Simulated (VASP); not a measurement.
# Cr (Fm-3m) in VASP: further runs

Cr is run at these levels: PBE; tasks: single point, relaxation of cell and atoms.

All numbers are computed with VASP 6.6.1; they aren't measurements. Logs are shortened: lines on timing, memory, paths and dates and some standing lists are left out, and cuts for length are marked.

## 1. The cell of the first run

Symmetry: Fm-3m, No. 225, cubic system. The conventional cell has a = 3.622 Å, b = 3.622 Å, c = 3.622 Å, α = 90.00°, β = 90.00°, γ = 90.00°. Within 3.4 Å of Cr (site symmetry m-3m) lie 12 Cr at 2.56 Å.

## 2. Single point, PBE, collinear spin, ferromagnetic start

The input, INCAR:

```
SYSTEM = Cr
  PREC = Accurate
  ENCUT = 520
  EDIFF = 1E-7
  ISMEAR = -5
  SIGMA = 0.1
  LREAL = .False.
  LASPH = .True.
  NELM = 150
  ALGO = Normal
  ISIF = 2
  LWAVE = .False.
  LCHARG = .False.
  ISPIN = 2
  MAGMOM = 3
  LORBIT = 11
  LMAXMIX = 4
  GGA = PE
  NBANDS = 16
```

The input, KPOINTS:

```
Automatic mesh
0
Gamma
  20 20 20
  0 0 0
```

The input, POSCAR:

```
Cr
1.0
    0.0000000000      1.8110967364      1.8110967364
    1.8110967364      0.0000000000      1.8110967364
    1.8110967364      1.8110967364      0.0000000000
Cr
1
Direct
    0.0000000000      0.0000000000      0.0000000000
```

Potentials or basis: VASP PAW PBE potentials, release 64 (Cr_pv).

Started as:

```bash
> cat potpaw_PBE.64/Cr_pv/POTCAR > POTCAR
> mpirun -np 1 vasp_std > vasp.out
```

OUTCAR:

```text
SYSTEM = Cr
   PREC = Accurate
   ENCUT = 520
   EDIFF = 1E-7
   ISMEAR = -5
   LREAL = .False.
   LASPH = .True.
   NELM = 150
   ISIF = 2
   ISPIN = 2
   LORBIT = 11
   GGA = PE

 ion  position               nearest neighbor table
   1  0.000  0.000  0.000-

  LATTYP: Found a face centered cubic cell.
 ALAT       =     3.6221934728

  Lattice vectors:

 A1 = (   0.0000000000,   1.8110967364,   1.8110967364)
 A2 = (   1.8110967364,   0.0000000000,   1.8110967364)
 A3 = (   1.8110967364,   1.8110967364,   0.0000000000)

Analysis of symmetry for initial positions (statically):
=====================================================================
 Subroutine PRICEL returns:
 Original cell was already a primitive cell.

 Routine SETGRP: Setting up the symmetry group for a
 face centered cubic supercell.

 Subroutine GETGRP returns: Found 48 space group operations
 (whereof 48 operations were pure point group operations)
 out of a pool of 48 trial point group operations.

The static configuration has the point symmetry O_h .

Analysis of symmetry for dynamics (positions and initial velocities):
=====================================================================
 Subroutine PRICEL returns:
 Original cell was already a primitive cell.

 Routine SETGRP: Setting up the symmetry group for a
 face centered cubic supercell.

 Subroutine GETGRP returns: Found 48 space group operations
 (whereof 48 operations were pure point group operations)
 out of a pool of 48 trial point group operations.

The dynamic configuration has the point symmetry O_h .

Analysis of structural, dynamic, and magnetic symmetry:
=====================================================================
 Subroutine PRICEL returns:
 Original cell was already a primitive cell.

 Routine SETGRP: Setting up the symmetry group for a
 face centered cubic supercell.

 Subroutine GETGRP returns: Found 48 space group operations
 (whereof 48 operations were pure point group operations)
 out of a pool of 48 trial point group operations.

The overall configuration has the point symmetry O_h .

 Subroutine INISYM returns: Found 48 space group operations
 (whereof 48 operations are pure point group operations),
 and found     1 'primitive' translations

----------------------------------------------------------------------------------------

                                     Primitive cell

  volume of cell :      11.8811

[... 98 lines left out ...]
   PSTRESS=    0.0 pullay stress
   NELECT =      12.0000    total number of electrons
   NUPDOWN=      -1.0000    fix difference up-down
   EMIN   =  10.00;   EMAX   =-10.00  energy-range for DOS
   EFERMI =   0.00;   METHOD = LEGACY
   ISMEAR =    -5;   SIGMA  =   0.10  broadening in eV -4-tet -1-fermi 0-gaus
   EFERMI_NEDOS =   21; number of points for ismear=-14 and -15
   IALGO  =     38    algorithm
   IMIX   =      4    mixing-type and parameters
     AMIX     =   0.40;   BMIX     =  1.00
     AMIX_MAG =   1.60;   BMIX_MAG =  1.00
  volume/ion in A,a.u.               =      11.88        80.18
  Fermi-wavevector in a.u.,A,eV,Ry     =   1.642544  3.103958 36.707836  2.697950
  Thomas-Fermi vector in A             =   2.732828
   LORBIT       =     11    0 simple, 1 ext, 2 COOP (PROOUT), +10 PAW based schemes
   GGA     = PE    functional components
   LHFCALC =     F    Hartree Fock is set to
   AEXX    =    0.0000 exact exchange contribution
   IVDW    =     0    specifies the selected vdW correction
   LEPSILON=     F    determine dielectric tensor
   LRPA    =     F    only Hartree local field effects (RPA)
 spin polarized calculation
 Fermi weights with tetrahedron method with Bloechl corrections
  energy-cutoff  :      520.00
  volume of cell :       11.88
 maximum number of plane-waves:       332
   NGX =  9   NGY =  9   NGZ =  9

 number of electron      12.0000010 magnetization       0.0000261

 Free energy of the ion-electron system (eV)
  ---------------------------------------------------
  ext. energy  EPLUGINS =         0.00000000
  ---------------------------------------------------
  free energy    TOTEN  =        -9.12279818 eV

  energy without entropy =       -9.12279818  energy(sigma->0) =       -9.12279818

 E-fermi :  10.3216     XC(G=0): -13.4961

 val. band max:       10.3389098438   @ k =   0.2000   0.1500   0.0500
 cond. band min:      10.3071091072   @ k =  -0.3000   0.1500   0.0500
 fundamental gap:     -0.0318007365
 Fermi energy:        10.3215666740

 spin component 1

 k-point     1 :       0.0000    0.0000    0.0000
  band No.  band energies     occupation
      1     -32.0404      1.00000
      2     -32.0404      1.00000
      3     -32.0404      1.00000
      4       2.8288      1.00000
      5       9.9022      1.00000
      6       9.9022      1.00000
[... 435 lines left out ...]
      5       9.7447      1.00000
      6       9.9168      1.00000
[... 8 lines left out ...]
     15      38.0599      0.00000
     16      39.0228      0.00000

 [... further k-points ...]

 spin component 2

 k-point     1 :       0.0000    0.0000    0.0000
  band No.  band energies     occupation
      1     -32.0404      1.00000
      2     -32.0404      1.00000
      3     -32.0404      1.00000
      4       2.8289      1.00000
      5       9.9022      1.00000
      6       9.9022      1.00000
[... 435 lines left out ...]
      5       9.7447      1.00000
      6       9.9169      1.00000
[... 8 lines left out ...]
     15      38.0599      0.00000
     16      39.0228      0.00000

 [... further k-points ...]
[... 5 lines left out ...]
  --------------------------------------------------------------------------------------
  -------------------------------------------------------------------------------------
  Total       -0.0417668     -0.0417668     -0.0417668     -0.0000000      0.0000000      0.0000000
  in kB       -5.6323182     -5.6323182     -5.6323182     -0.0000000      0.0000000      0.0000000
  external PRESSURE =      -5.6323182 kB  Pullay stress =       0.0000000 kB

 VOLUME and BASIS-vectors are now :
 -----------------------------------------------------------------------------
  energy-cutoff  :      520.00
  volume of cell :       11.88
      direct lattice vectors                 reciprocal lattice vectors
     0.000000000  1.811096736  1.811096736    -0.276075811  0.276075811  0.276075811
     1.811096736  0.000000000  1.811096736     0.276075811 -0.276075811  0.276075811
     1.811096736  1.811096736  0.000000000     0.276075811  0.276075811 -0.276075811

 POSITION                                       TOTAL-FORCE (eV/Angst)
 -----------------------------------------------------------------------------------
      0.00000      0.00000      0.00000        -0.000000      0.000000      0.000000
 -----------------------------------------------------------------------------------
    total drift:                                0.000000      0.000000      0.000000

  FREE ENERGIE OF THE ION-ELECTRON SYSTEM (eV)
  ---------------------------------------------------
  free  energy   TOTEN  =        -9.1227981833 eV

  energy  without entropy=       -9.1227981833  energy(sigma->0) =       -9.12279818

 total charge

# of ion       s       p       d       tot
------------------------------------------
    1        0.441   6.373   4.197  11.012

 magnetization (x)

# of ion       s       p       d       tot
------------------------------------------
    1       -0.000   0.000   0.000   0.000
```

OSZICAR:

```text
N       E                     dE             d eps       ncg     rms          rms(c)
DAV:   1     0.814834488126E+02    0.81483E+02   -0.62290E+03 16800   0.857E+02
DAV:   2    -0.815565208695E+01   -0.89639E+02   -0.85289E+02 17864   0.246E+02
DAV:   3    -0.966561689408E+01   -0.15100E+01   -0.15067E+01 18560   0.351E+01
DAV:   4    -0.967099999584E+01   -0.53831E-02   -0.53821E-02 19424   0.209E+00
DAV:   5    -0.967104060090E+01   -0.40605E-04   -0.40604E-04 18976   0.163E-01    0.156E+01
DAV:   6    -0.907325327222E+01    0.59779E+00   -0.19820E+00 16680   0.236E+01    0.342E+00
DAV:   7    -0.911116366107E+01   -0.37910E-01   -0.11001E-01 17464   0.308E+00    0.246E+00
DAV:   8    -0.912198995088E+01   -0.10826E-01   -0.61793E-03 17912   0.103E+00    0.894E-01
DAV:   9    -0.912172691108E+01    0.26304E-03   -0.28309E-03 18968   0.714E-01    0.233E-01
DAV:  10    -0.912262059454E+01   -0.89368E-03   -0.82232E-04 17640   0.254E-01    0.111E-01
DAV:  11    -0.912275071978E+01   -0.13013E-03   -0.26557E-05 19320   0.462E-02    0.611E-02
DAV:  12    -0.912279719971E+01   -0.46480E-04   -0.14088E-05 17640   0.613E-02    0.103E-02
DAV:  13    -0.912279744593E+01   -0.24621E-06   -0.28384E-06 17936   0.139E-02    0.472E-03
DAV:  14    -0.912279785389E+01   -0.40796E-06   -0.72468E-08 14960   0.431E-03    0.145E-03
DAV:  15    -0.912279814358E+01   -0.28969E-06   -0.14523E-08  8544   0.132E-03    0.261E-04
DAV:  16    -0.912279818334E+01   -0.39761E-07   -0.50641E-09  8424   0.603E-04
   1 F= -.91227982E+01 E0= -.91227982E+01  d E =0.000000E+00  mag=     0.0000
```

stdout:

```text
POSCAR found type information on POSCAR Cr
 POSCAR found :  1 types and       1 ions
 scaLAPACK will be used
 LDA part: xc-table for (Slater+PW92), standard interpolation
 POSCAR, INCAR and KPOINTS ok, starting setup
 FFT: planning ... GRIDC
 FFT: planning ... GRID_SOFT
 FFT: planning ... GRID
 WAVECAR not read
 entering main loop
 -----------------------------------------------------------------------------
|                                                                             |
|           W    W    AA    RRRRR   N    N  II  N    N   GGGG   !!!           |
|           W    W   A  A   R    R  NN   N  II  NN   N  G    G  !!!           |
|           W    W  A    A  R    R  N N  N  II  N N  N  G       !!!           |
|           W WW W  AAAAAA  RRRRR   N  N N  II  N  N N  G  GGG   !            |
|           WW  WW  A    A  R   R   N   NN  II  N   NN  G    G                |
|           W    W  A    A  R    R  N    N  II  N    N   GGGG   !!!           |
|                                                                             |
|     Tetrahedron method does not include variations of the Fermi             |
|     occupations, so forces and stress will be inaccurate. We suggest        |
|     using a different smearing scheme ISMEAR = 1 or 2 for metals in         |
|     relaxations.                                                            |
|                                                                             |
 -----------------------------------------------------------------------------
```

Wall time 74 s (1 thread of Intel Xeon 6975P-C, shared host); peak memory 0.2 GiB.

Results:

```yaml
Free_energy: -9.1228 eV
Pressure: -0.6 GPa
Band_gap_on_the_k_mesh: zero (filled and empty bands overlap)
Net_moment: 0.00 μB per cell
Valence_electrons_inside_the_program's_atomic_spheres: Cr 11.01
```

Caveat: the starting moments collapsed, and a magnetic state may lie lower; tetrahedron occupations give inexact forces and stress in metals.

## 3. Relaxation of cell and atoms, PBE, collinear spin, ferromagnetic start

This run uses another cell than the first one, of 11.12 Å³/atom, 0.936 times its volume.

The input, INCAR:

```
SYSTEM = Cr
ALGO = Normal
EDIFF = 1E-6
EDIFFG = -0.005
ENCUT = 600
GGA = PE
IBRION = 2
ISIF = 3
ISMEAR = -1
ISPIN = 2
LASPH = .True.
LCHARG = .False.
LMAXMIX = 4
LORBIT = 11
LREAL = .False.
LWAVE = .False.
MAGMOM = 3
NELM = 150
NSW = 100
PREC = Accurate
SIGMA = 0.05
```

The input, KPOINTS:

```
k-points
0
Gamma
  20 20 20
  0 0 0
```

The input, POSCAR:

```
Cr
1.0
    0.0000000000      1.7717639764      1.7717639764
    1.7717639764      0.0000000000      1.7717639764
    1.7717639764      1.7717639764      0.0000000000
Cr
1
Direct
    0.0000000000      0.0000000000      0.0000000000
```

Potentials or basis: VASP PAW PBE potentials, release 64 (Cr_pv).

Started as:

```bash
> cat potpaw_PBE.64/Cr_pv/POTCAR > POTCAR
> mpirun -np 1 vasp_std > vasp.out
```

OUTCAR:

```text
SYSTEM = Cr
   EDIFF = 1E-6
   EDIFFG = -0.005
   ENCUT = 600
   GGA = PE
   IBRION = 2
   ISIF = 3
   ISMEAR = -1
   ISPIN = 2
   LASPH = .True.
   LORBIT = 11
   LREAL = .False.
   NELM = 150
   NSW = 100
   PREC = Accurate

 ion  position               nearest neighbor table
   1  0.000  0.000  0.000-

  LATTYP: Found a face centered cubic cell.
 ALAT       =     3.5435279528

  Lattice vectors:

 A1 = (   0.0000000000,   1.7717639764,   1.7717639764)
 A2 = (   1.7717639764,   0.0000000000,   1.7717639764)
 A3 = (   1.7717639764,   1.7717639764,   0.0000000000)

Analysis of symmetry for initial positions (statically):
=====================================================================
 Subroutine PRICEL returns:
 Original cell was already a primitive cell.

 Routine SETGRP: Setting up the symmetry group for a
 face centered cubic supercell.

 Subroutine GETGRP returns: Found 48 space group operations
 (whereof 48 operations were pure point group operations)
 out of a pool of 48 trial point group operations.

The static configuration has the point symmetry O_h .

Analysis of symmetry for dynamics (positions and initial velocities):
=====================================================================
 Subroutine PRICEL returns:
 Original cell was already a primitive cell.

 Routine SETGRP: Setting up the symmetry group for a
 face centered cubic supercell.

 Subroutine GETGRP returns: Found 48 space group operations
 (whereof 48 operations were pure point group operations)
[... 202 lines left out ...]

 E-fermi :   8.9772     XC(G=0): -12.9125

 val. band max:        8.9770654733   @ k =   0.2000   0.1000   0.0000
 cond. band min:       8.9821504505   @ k =   0.5000   0.1500   0.0000
 fundamental gap:      0.0050849772
 Fermi energy:         8.9771536800

 spin component 1

 k-point     1 :       0.0000    0.0000    0.0000
  band No.  band energies     occupation
      1     -33.5616      1.00000
      2     -33.5616      1.00000
      3     -33.5616      1.00000
      4       1.8440      1.00000
      5       8.6192      0.99922
      6       8.6192      0.99922
      7       8.6192      0.99922
      8      10.1304      0.00000
      9      10.1304      0.00000
     10      16.3946      0.00000
     11      28.1055      0.00000
     12      33.0806      0.00000
[... 782 lines left out ...]
 number of electron      12.0000010 magnetization      -0.0000002

 number of electron      12.0000010 magnetization       0.0000003

 Free energy of the ion-electron system (eV)
  ---------------------------------------------------
  ext. energy  EPLUGINS =         0.00000000
  ---------------------------------------------------
  free energy    TOTEN  =        -9.13000943 eV

  energy without entropy =       -9.11501549  energy(sigma->0) =       -9.12251246

 E-fermi :  10.3504     XC(G=0): -13.5052

 val. band max:       10.3458264460   @ k =  -0.4500   0.3500   0.0500
 cond. band min:      10.3629003572   @ k =   0.2000   0.1500   0.0500
 fundamental gap:      0.0170739112
 Fermi energy:        10.3504204055

 spin component 1

 k-point     1 :       0.0000    0.0000    0.0000
  band No.  band energies     occupation
      1     -32.0124      1.00000
      2     -32.0124      1.00000
      3     -32.0124      1.00000
      4       2.8457      1.00000
      5       9.9252      0.99980
      6       9.9252      0.99980
      7       9.9252      0.99980
      8      11.6859      0.00000
      9      11.6859      0.00000
     10      17.8775      0.00000
     11      30.1657      0.00000
     12      35.7842      0.00000
[... 737 lines left out ...]
  FREE ENERGIE OF THE ION-ELECTRON SYSTEM (eV)
  ---------------------------------------------------
  free  energy   TOTEN  =        -9.1300094287 eV

  energy  without entropy=       -9.1150154906  energy(sigma->0) =       -9.12251246

 reached required accuracy - stopping structural energy minimisation

 total charge

# of ion       s       p       d       tot
------------------------------------------
    1        0.441   6.374   4.200  11.015

 magnetization (x)

# of ion       s       p       d       tot
------------------------------------------
    1       -0.000   0.000  -0.000  -0.000
```

CONTCAR:

```text
Cr
   1.00000000000000
     0.0000000000000000    1.8101119502611571    1.8101119502611571
     1.8101119502611571   -0.0000000000000000    1.8101119502611571
     1.8101119502611571    1.8101119502611571   -0.0000000000000000
  Cr
     1
Direct
     0.0000000000000000    0.0000000000000000    0.0000000000000000

  0.00000000E+00  0.00000000E+00  0.00000000E+00
```

Wall time 2.2 min (1 thread of Intel Xeon 6975P-C, shared host); peak memory 0.19 GiB.

What came out:

```yaml
Free_energy: -9.1300 eV
Relaxed_volume: 11.86 Å³/atom
Relaxed_cell: a = 2.560 Å, b = 2.560 Å, c = 2.560 Å, α = 60.00°, β = 60.00°, γ = 60.00°
Space_group_after_relaxing_to_0.05_Å: Fm-3m (No. 225)
Energy_gained_by_relaxing: 37.7 meV/atom
Ionic_steps: 4
Pressure_after_relaxing: -0.1 GPa
Band_gap_on_the_k_mesh: zero (filled and empty bands overlap)
Net_moment: 0.00 μB per cell
Valence_electrons_inside_the_program's_atomic_spheres: Cr 11.02
```

Step by step:
```csv
step,energy change (eV),largest force (eV/Å),pressure (GPa),volume (Å³)
1,0.0000,0.0000,17.38,11.12
2,0.0530,0.0000,-20.04,13.18
3,-0.0377,0.0000,-0.43,11.88
4,-0.0377,0.0000,-0.06,11.86
```

Final structure:
```
CELL_PARAMETERS angstrom
0.00000 1.81011 1.81011
1.81011 0.00000 1.81011
1.81011 1.81011 0.00000
ATOMIC_POSITIONS crystal
Cr 0.00000 0.00000 0.00000
```

Caveat: the starting moments collapsed, and a magnetic state may lie lower.
